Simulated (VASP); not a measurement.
# CdS (F-43m) in VASP: further runs

The runs below take CdS through single point, with LDA.

Program: VASP 6.6.1. These are calculated values, not measurements. Logs are shortened: lines on timing, memory, paths and dates and some standing lists are left out, and cuts for length are marked.

### Step 1. The cell of the first run

Symmetry: F-43m, No. 216, cubic system. The conventional cell has a = 5.756 Å, b = 5.756 Å, c = 5.756 Å, α = 90.00°, β = 90.00°, γ = 90.00°. Within 3.3 Å of Cd (site symmetry -43m) lie 4 S at 2.49 Å. Within 3.3 Å of S (site symmetry -43m) lie 4 Cd at 2.49 Å.

### Step 2. Single point, LDA

File INCAR:

```
PREC     = Accurate       # precision mode
ENCUT    = 500            # plane-wave cutoff, eV
EDIFF    = 1E-6           # SCF threshold, eV
ISMEAR   = 0              # smearing method
SIGMA    = 0.02           # smearing width, eV
LREAL    = False          # projectors in reciprocal space
LASPH    = True           # aspherical terms in the spheres
NELM     = 120            # most SCF steps
ALGO     = Normal         # electronic algorithm
ISIF     = 2              # what is computed and relaxed
LWAVE    = False          # write WAVECAR
LCHARG   = False          # write CHGCAR
GGA      = CA             # functional
NBANDS   = 16             # bands
GGA_COMPAT= False
```

File KPOINTS:

```
regular mesh
0
Gamma
  8 8 8
```

File POSCAR:

```
CdS
1.0
    0.0000000000      2.8782481691      2.8782481691
    2.8782481691      0.0000000000      2.8782481691
    2.8782481691      2.8782481691      0.0000000000
Cd S
1 1
Direct
    0.0000000000      0.0000000000      0.0000000000
    0.2500000000      0.2500000000      0.2500000000
```

Potentials or basis: VASP PAW LDA potentials, release 64 (Cd, S).

Command:

```bash
$ cat potpaw_LDA.64/Cd/POTCAR potpaw_LDA.64/S/POTCAR > POTCAR
$ mpirun -np 1 vasp_std > vasp.out
```

OUTCAR:

```text
PREC = Accurate
   ENCUT = 500
   EDIFF = 1E-6
   ISMEAR = 0
   LREAL = False
   LASPH = True
   NELM = 120
   ISIF = 2
   GGA = CA

 ion  position               nearest neighbor table
   1  0.000  0.000  0.000-   2 2.49   2 2.49   2 2.49   2 2.49
   2  0.250  0.250  0.250-   1 2.49   1 2.49   1 2.49   1 2.49

  LATTYP: Found a face centered cubic cell.
 ALAT       =     5.7564963382

  Lattice vectors:

 A1 = (   0.0000000000,   2.8782481691,   2.8782481691)
 A2 = (   2.8782481691,   0.0000000000,   2.8782481691)
 A3 = (   2.8782481691,   2.8782481691,   0.0000000000)

Analysis of symmetry for initial positions (statically):
=====================================================================
 Subroutine PRICEL returns:
 Original cell was already a primitive cell.

 Routine SETGRP: Setting up the symmetry group for a
 face centered cubic supercell.

 Subroutine GETGRP returns: Found 24 space group operations
 (whereof 24 operations were pure point group operations)
 out of a pool of 48 trial point group operations.

The static configuration has the point symmetry T_d .

Analysis of symmetry for dynamics (positions and initial velocities):
=====================================================================
 Subroutine PRICEL returns:
 Original cell was already a primitive cell.

 Routine SETGRP: Setting up the symmetry group for a
 face centered cubic supercell.

 Subroutine GETGRP returns: Found 24 space group operations
 (whereof 24 operations were pure point group operations)
 out of a pool of 48 trial point group operations.

The dynamic configuration has the point symmetry T_d .

 Subroutine INISYM returns: Found 24 space group operations
 (whereof 24 operations are pure point group operations),
 and found     1 'primitive' translations

----------------------------------------------------------------------------------------

                                     Primitive cell

  volume of cell :      47.6886

  direct lattice vectors                    reciprocal lattice vectors
     0.000000000  2.878248169  2.878248169    -0.173716779  0.173716779  0.173716779
     2.878248169  0.000000000  2.878248169     0.173716779 -0.173716779  0.173716779
     2.878248169  2.878248169  0.000000000     0.173716779  0.173716779 -0.173716779

  length of vectors
     4.070457597  4.070457597  4.070457597     0.300886287  0.300886287  0.300886287

  position of ions in fractional coordinates (direct lattice)
     0.000000000  0.000000000  0.000000000
     0.250000000  0.250000000  0.250000000

  ion indices of the primitive-cell ions
   primitive index   ion index
                 1           1
                 2           2

----------------------------------------------------------------------------------------

 KPOINTS: regular mesh

Automatic generation of k-mesh.
 Grid dimensions read from file:
 generate k-points for:    8    8    8

 Generating k-lattice:

  Cartesian coordinates                     Fractional coordinates (reciprocal lattice)
    -0.021714597  0.021714597  0.021714597     0.125000000  0.000000000  0.000000000
     0.021714597 -0.021714597  0.021714597     0.000000000  0.125000000  0.000000000
     0.021714597  0.021714597 -0.021714597     0.000000000  0.000000000  0.125000000

  Length of vectors
     0.037610786  0.037610786  0.037610786

  Shift w.r.t. Gamma in fractional coordinates (k-lattice)
     0.000000000  0.000000000  0.000000000

 Subroutine IBZKPT returns following result:
 ===========================================

 Found     29 irreducible k-points:

 Following reciprocal coordinates:
            Coordinates               Weight
  0.000000  0.000000  0.000000      1.000000
  0.125000  0.000000  0.000000      8.000000
  0.250000  0.000000  0.000000      8.000000
  0.375000  0.000000  0.000000      8.000000
  0.500000  0.000000  0.000000      4.000000
  0.125000  0.125000  0.000000      6.000000
[... 16 lines left out ...]
  0.500000  0.250000  0.125000     48.000000
 -0.375000  0.250000  0.125000     24.000000
 [... further k-points ...]
   k-points           NKPTS =     29   k-points in BZ     NKDIM =     29   number of bands    NBANDS=     16
   number of dos      NEDOS =    301   number of ions     NIONS =      2
   total plane-waves  NPLWV =  27000
   dimension x,y,z NGX =    30 NGY =   30 NGZ =   30
   dimension x,y,z NGXF=    60 NGYF=   60 NGZF=   60
   ions per type =               1   1
   NGX,Y,Z   is equivalent  to a cutoff of  12.25, 12.25, 12.25 a.u.
   NGXF,Y,Z  is equivalent  to a cutoff of  24.51, 24.51, 24.51 a.u.
 SYSTEM =  unknown system
   PREC   = accura    normal or accurate (medium, high low for compatibility)
   ISTART =      0    job   : 0-new  1-cont  2-samecut
   ICHARG =      2    charge: 1-file 2-atom 10-const
   ISPIN  =      1    spin polarized calculation?
   LNONCOLLINEAR =      F non collinear calculations
   LSORBIT =      F    spin-orbit coupling
   LASPH  =      T    aspherical Exc in radial PAW
   ENCUT  =  500.0 eV  36.75 Ry    6.06 a.u.   7.42  7.42  7.42*2*pi/ulx,y,z
   NELM   =    120;   NELMIN=  2; NELMDL= -5     # of ELM steps
   EDIFF  = 0.1E-05   stopping-criterion for ELM
   LREAL  =      F    real-space projection
   EDIFFG = 0.1E-04   stopping-criterion for IOM
   NSW    =      0    number of steps for IOM
   IBRION =     -1    ionic relax: 0-MD 1-quasi-New 2-CG
   NFREE  =      0    steps in history (QN), initial steepest desc. (CG)
   ISIF   =      2    stress and relaxation
   ISYM   =      2    0-nonsym 1-usesym 2-fastsym
   POTIM  = 0.5000    time-step for ionic-motion
   TEBEG  =    0.0;   TEEND  =   0.0 temperature during run
   PSTRESS=    0.0 pullay stress
   NELECT =      18.0000    total number of electrons
   NUPDOWN=      -1.0000    fix difference up-down
   EMIN   =  10.00;   EMAX   =-10.00  energy-range for DOS
   EFERMI =   0.00;   METHOD = LEGACY
   ISMEAR =     0;   SIGMA  =   0.02  broadening in eV -4-tet -1-fermi 0-gaus
   EFERMI_NEDOS =   21; number of points for ismear=-14 and -15
   IALGO  =     38    algorithm
   IMIX   =      4    mixing-type and parameters
     AMIX     =   0.40;   BMIX     =  1.00
     AMIX_MAG =   1.60;   BMIX_MAG =  1.00
  volume/ion in A,a.u.               =      23.84       160.91
  Fermi-wavevector in a.u.,A,eV,Ry     =   1.183116  2.235766 19.044947  1.399764
  Thomas-Fermi vector in A             =   2.319357
   LORBIT       =      0    0 simple, 1 ext, 2 COOP (PROOUT), +10 PAW based schemes
   GGA     = CA    functional components
   LHFCALC =     F    Hartree Fock is set to
   AEXX    =    0.0000 exact exchange contribution
   IVDW    =     0    specifies the selected vdW correction
   LEPSILON=     F    determine dielectric tensor
   LRPA    =     F    only Hartree local field effects (RPA)
 non-spin polarized calculation
 Gauss-broadening in eV      SIGMA  =   0.02
  energy-cutoff  :      500.00
  volume of cell :       47.69
 maximum number of plane-waves:      1243
 NGX is ok and might be reduce to    30

 number of electron      18.0000008 magnetization

 Free energy of the ion-electron system (eV)
  ---------------------------------------------------
  ext. energy  EPLUGINS =         0.00000000
  ---------------------------------------------------
  free energy    TOTEN  =        -7.40659686 eV

  energy without entropy =       -7.40659686  energy(sigma->0) =       -7.40659686

 E-fermi :   1.5882     XC(G=0):  -9.7671

 val. band max:        1.4834870886   @ k =   0.0000   0.0000   0.0000
 cond. band min:       2.4608293884   @ k =   0.0000   0.0000   0.0000
 fundamental gap:      0.9773422998
 Fermi energy:         1.5882307425

 k-point     1 :       0.0000    0.0000    0.0000
  band No.  band energies     occupation
      1     -11.1274      2.00000
      2      -6.4545      2.00000
      3      -6.4545      2.00000
      4      -6.4545      2.00000
      5      -5.9139      2.00000
      6      -5.9139      2.00000
[... 8 lines left out ...]
     15      12.9869      0.00000
     16      12.9869      0.00000

 k-point     2 :       0.1250    0.0000    0.0000
  band No.  band energies     occupation
      1     -11.0571      2.00000
      2      -6.4294      2.00000
      3      -6.4294      2.00000
      4      -6.4015      2.00000
      5      -5.9153      2.00000
      6      -5.9153      2.00000
[... 8 lines left out ...]
     15      12.3132      0.00000
     16      13.3168      0.00000

 k-point     3 :       0.2500    0.0000    0.0000
  band No.  band energies     occupation
      1     -10.8863      2.00000
      2      -6.3750      2.00000
      3      -6.3750      2.00000
      4      -6.2012      2.00000
      5      -5.9097      2.00000
      6      -5.9097      2.00000
[... 8 lines left out ...]
     15      12.0566      0.00000
     16      12.5933      0.00000

 k-point     4 :       0.3750    0.0000    0.0000
  band No.  band energies     occupation
      1     -10.7153      2.00000
      2      -6.3334      2.00000
      3      -6.3334      2.00000
      4      -5.8869      2.00000
      5      -5.8869      2.00000
      6      -5.8055      2.00000
[... 8 lines left out ...]
     15      12.9520      0.00000
     16      12.9520      0.00000
[... 324 lines left out ...]
 k-point    22 :       0.3750    0.2500    0.1250
  band No.  band energies     occupation
      1     -10.7608      2.00000
      2      -6.3195      2.00000
      3      -6.2889      2.00000
      4      -6.1249      2.00000
      5      -5.9116      2.00000
      6      -5.8488      2.00000
[... 8 lines left out ...]
     15      13.4944      0.00000
     16      15.2912      0.00000

 k-point    23 :       0.5000    0.2500    0.1250
  band No.  band energies     occupation
      1     -10.6266      2.00000
      2      -6.2798      2.00000
      3      -6.2488      2.00000
      4      -5.9981      2.00000
      5      -5.8770      2.00000
      6      -5.6050      2.00000
[... 8 lines left out ...]
     15      14.2945      0.00000
     16      14.5930      0.00000

 k-point    24 :      -0.3750    0.2500    0.1250
  band No.  band energies     occupation
      1     -10.5720      2.00000
      2      -6.2754      2.00000
      3      -6.2292      2.00000
      4      -5.9483      2.00000
      5      -5.8847      2.00000
      6      -5.3613      2.00000
[... 8 lines left out ...]
     15      13.7124      0.00000
     16      14.6918      0.00000

 [... further k-points ...]
[... 5 lines left out ...]
  --------------------------------------------------------------------------------------
  -------------------------------------------------------------------------------------
  Total        0.1639374      0.1639374      0.1639374      0.0000000      0.0000000      0.0000000
  in kB        5.5077449      5.5077449      5.5077449      0.0000000      0.0000000      0.0000000
  external PRESSURE =       5.5077449 kB  Pullay stress =       0.0000000 kB

 VOLUME and BASIS-vectors are now :
 -----------------------------------------------------------------------------
  energy-cutoff  :      500.00
  volume of cell :       47.69
      direct lattice vectors                 reciprocal lattice vectors
     0.000000000  2.878248169  2.878248169    -0.173716779  0.173716779  0.173716779
     2.878248169  0.000000000  2.878248169     0.173716779 -0.173716779  0.173716779
     2.878248169  2.878248169  0.000000000     0.173716779  0.173716779 -0.173716779

 POSITION                                       TOTAL-FORCE (eV/Angst)
 -----------------------------------------------------------------------------------
      0.00000      0.00000      0.00000         0.000000     -0.000000      0.000000
      1.43912      1.43912      1.43912        -0.000000      0.000000     -0.000000
 -----------------------------------------------------------------------------------
    total drift:                               -0.000000     -0.000000     -0.000000

  FREE ENERGIE OF THE ION-ELECTRON SYSTEM (eV)
  ---------------------------------------------------
  free  energy   TOTEN  =        -7.4065968575 eV

  energy  without entropy=       -7.4065968575  energy(sigma->0) =       -7.40659686
```

Run time: 20 s. Hardware: 1 thread of Intel Xeon (Emerald Rapids), shared host; peak memory 0.16 GiB.

Results:

- Free energy: -7.4066 eV
- Pressure: 0.6 GPa
- Band gap on the k mesh: 0.98 eV

### Step 3. Single point, LDA

File INCAR:

```
SYSTEM = CdS
ALGO = Normal ; EDIFF = 1E-6
ENCUT = 500 ; GGA_COMPAT = .FALSE.
ISIF = 2 ; ISMEAR = 0
LASPH = .TRUE. ; LCHARG = .FALSE.
LREAL = .FALSE. ; LWAVE = .FALSE.
NBANDS = 16 ; NELM = 120
PREC = Accurate ; SIGMA = 0.02
```

File KPOINTS:

```
k-points
0
G
  8 8 8
  0 0 0
```

POSCAR is that of step 2.

Potentials or basis: VASP PAW LDA potentials, release 64 (Cd, S).

Command:

```bash
$ cat potpaw_LDA.64/Cd/POTCAR potpaw_LDA.64/S/POTCAR > POTCAR
$ mpirun -np 1 vasp_std > vasp.out
```

Run time: 34 s. Hardware: 1 thread of Intel Xeon (Emerald Rapids), shared host; peak memory 0.16 GiB.

Results (log left out):

```
Free energy            : -7.4066 eV
Pressure               : 0.6 GPa
Band gap on the k mesh : 0.98 eV
```

Levels at points of the mesh, in eV from the valence-band top:
| k point | band 5 | band 6 | band 7 | band 8 | band 9 | band 10 | band 11 | band 12 | band 13 | band 14 |
| --- | --- | --- | --- | --- | --- | --- | --- | --- | --- | --- |
| (0.00, 0.00, 0.00) | -7.40 | -7.40 | 0.00 | 0.00 | 0.00 | 0.98 | 6.35 | 6.35 | 6.35 | 11.30 |
| (0.50, 0.00, 0.00) | -7.35 | -6.98 | -4.77 | -0.83 | -0.83 | 2.84 | 6.84 | 6.84 | 7.34 | 10.89 |
| (0.50, 0.50, 0.00) | -7.30 | -6.91 | -4.23 | -2.07 | -2.07 | 3.24 | 4.21 | 9.13 | 10.78 | 10.78 |
